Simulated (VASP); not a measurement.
Here is a VASP 6.6.1 calculation.

INCAR

```
PREC = Accurate
ENCUT = 400
EDIFF = 1E-6
ISMEAR = 0
SIGMA = 0.03
LREAL = False
LASPH = True
NELM = 120
ALGO = Normal
ISIF = 2
LWAVE = False
LCHARG = True
LDIPOL = True
IDIPOL = 3
DIPOL = 0.5 0.5 0.286
LELF = True
LVHAR = True
LVACPOTAV = True
NBANDS = 18
GGA_COMPAT = False
NELMDL = -8
```

Contents of KPOINTS:

```
regular mesh
0
Gamma
  12 12 1
```

POSCAR

```
PtSe2
1.0
    3.6727512279      0.0000000000      0.0000000000
   -1.8363756140      3.1806958651      0.0000000000
    0.0000000000      0.0000000000     29.0400000030
Se Pt
2 1
Direct
    0.3333333333      0.6666666667      0.2417022227
    0.6666666667      0.3333333333      0.3306118268
    0.0000000000      0.0000000000      0.2861570248
```

Potentials or basis: VASP PAW LDA potentials, release 64 (Se, Pt).

Run with:

```console
$ cat potpaw_LDA.64/Se/POTCAR potpaw_LDA.64/Pt/POTCAR > POTCAR
$ mpirun -np 1 vasp_std > vasp.out
```

Task: Predict the largest force.

Result: 0.053 eV/Å.

Task: What does it give for the band gap on the k mesh?

Result: 1.37 eV (least direct gap 1.63 eV).

Forces on the atoms (eV/Å):
```
Se   0.000  0.000 -0.053
Se   0.000  0.000  0.053
Pt   0.000  0.000  0.000
```

Caveat: spin-orbit coupling is left out, which moves the levels of the heavy elements.

Timing: the LDA single point behind this (3 atoms in its input) took 85 s on one MPI rank of Intel Xeon 8481C. The host was shared with other jobs.
